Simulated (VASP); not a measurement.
Wanted: the native input for a VASP 6.6.1 run.

* Task: single point
* Functional: PBE
* Potentials or basis: VASP PAW PBE potentials, release 64 (S, In_d, Ge_d)
* Cutoff: 410 eV
* k mesh: 12 × 12 × 1
* Occupations: gaussian, width 0.04 eV
* Spin: no spin polarisation
* Dipole correction: yes
* Further INCAR settings: ALGO = Normal; EDIFF = 1e-06; NBANDS = 42; NELMDL = -8

The structure of InGeS (an interface model) lies in POSCAR:

```
InGeS
1.0
    3.9830803642      0.0000000000      0.0000000000
   -1.9915401821      3.4494487807      0.0000000000
    0.0000000000      0.0000000000     24.4800000000
S In Ge
2 2 2
Direct
    0.6666666667      0.3333333333      0.3002469192
    0.6666666667      0.3333333333      0.5091982671
    0.3333333333      0.6666666667      0.3467423011
    0.3333333333      0.6666666667      0.4624317721
    0.3333333333      0.6666666667      0.6812856547
    0.6666666667      0.3333333333      0.7098990074
```

These files were run (other wordings do the same):

INCAR

```
SYSTEM = InGeS
PREC = Accurate ; ENCUT = 410
EDIFF = 1E-6 ; ISMEAR = 0
SIGMA = 0.04 ; LREAL = .FALSE.
LASPH = .TRUE. ; NELM = 120
ALGO = Normal ; ISIF = 2
LWAVE = .FALSE. ; LCHARG = .FALSE.
LDIPOL = .TRUE. ; IDIPOL = 3
DIPOL = 0.5 0.5 0.502 ; GGA = PE
NBANDS = 42 ; GGA_COMPAT = .FALSE.
NELMDL = -8
```

KPOINTS

```
regular mesh
0
G
  12 12 1
  0 0 0
```

Potentials or basis: VASP PAW PBE potentials, release 64 (S, In_d, Ge_d).

Launch:

```bash
$ cat potpaw_PBE.64/S/POTCAR potpaw_PBE.64/In_d/POTCAR potpaw_PBE.64/Ge_d/POTCAR > POTCAR
$ mpirun -np 1 vasp_std > vasp.out
```

Results of the run:

The largest force is 0.008 eV/Å and the band gap on the k mesh is zero (bands 33 and 34 overlap by 0.05 eV).

Caveat: spin-orbit coupling is left out, which moves the levels of the heavy elements.

It took 12 min on 1 thread of Intel Xeon 8259CL, on a shared host, peak memory 0.46 GiB.
